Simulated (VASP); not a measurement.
Here is a VASP 6.6.1 calculation.

Contents of INCAR:

```
SYSTEM = HfSiO4
  PREC = Accurate
  ENCUT = 520
  EDIFF = 1E-6
  ISMEAR = -1
  SIGMA = 0.05
  LREAL = .FALSE.
  LASPH = .TRUE.
  NELM = 60
  ALGO = Normal
  ISIF = 2
  LWAVE = .FALSE.
  LCHARG = .FALSE.
  GGA = B5
  ALDAX = 1.0
  AGGAX = 1.0
  AGGAC = 1.0
  ALDAC = 0.0
  IVDW = 12
  VDW_S6 = 1.0
  VDW_S8 = 2.6996
  VDW_A1 = 0.4298
  VDW_A2 = 4.2359
  NBANDS = 50
```

The input KPOINTS:

```
regular mesh
0
G
  6 6 6
  0 0 0
```

File POSCAR:

```
HfSiO4
1.0
   -3.3006487522      3.3006487522      3.0107651581
    3.3006487522     -3.3006487522      3.0107651581
    3.3006487522      3.3006487522     -3.0107651581
Hf Si O
2 2 8
Direct
    0.0000000000      0.0000000000      0.0000000000
    0.7500000000      0.2500000000      0.5000000000
    0.5000000000      0.5000000000      0.0000000000
    0.2500000000      0.7500000000      0.5000000000
    0.6793925619      0.4943906093      0.8149980474
    0.2443906093      0.9293925619      0.3149980474
    0.6793925619      0.8643945144      0.1850019526
    0.6143945144      0.9293925619      0.6850019526
    0.0706074381      0.3856054856      0.3149980474
    0.5056093907      0.3206074381      0.1850019526
    0.0706074381      0.7556093907      0.6850019526
    0.1356054856      0.3206074381      0.8149980474
```

Potentials or basis: VASP PAW PBE potentials, release 64 (Hf_pv, Si, O).

Command:

```sh
$ cat potpaw_PBE.64/Hf_pv/POTCAR potpaw_PBE.64/Si/POTCAR potpaw_PBE.64/O/POTCAR > POTCAR
$ mpirun -np 1 vasp_std > vasp.out
```

**Question.** Estimate the largest force.

**Answer.** 0.236 eV/Å.

**Question.** Estimate the dispersion energy per atom.

**Answer.** -0.447 eV.

Forces in eV/Å, atoms in the order of the input:
```
Hf   0.000  0.000  0.000
Hf   0.000  0.000  0.000
Si   0.000  0.000  0.000
Si   0.000  0.000  0.000
O   -0.170  0.000  0.164
O    0.000 -0.170  0.164
O    0.170  0.000  0.164
O    0.000  0.170  0.164
O   -0.170  0.000 -0.164
O    0.000  0.170 -0.164
O    0.170  0.000 -0.164
O    0.000 -0.170 -0.164
```

Caveat: the PAW data sets were made with another functional, which shifts forces and pressure a little.

A run of the BLYP+D3(BJ) single point behind this (12 atoms in its input) took 2.6 min of wall time on one MPI rank of Intel Xeon 6975P-C (Granite Rapids). The host was shared, so the time is rough.
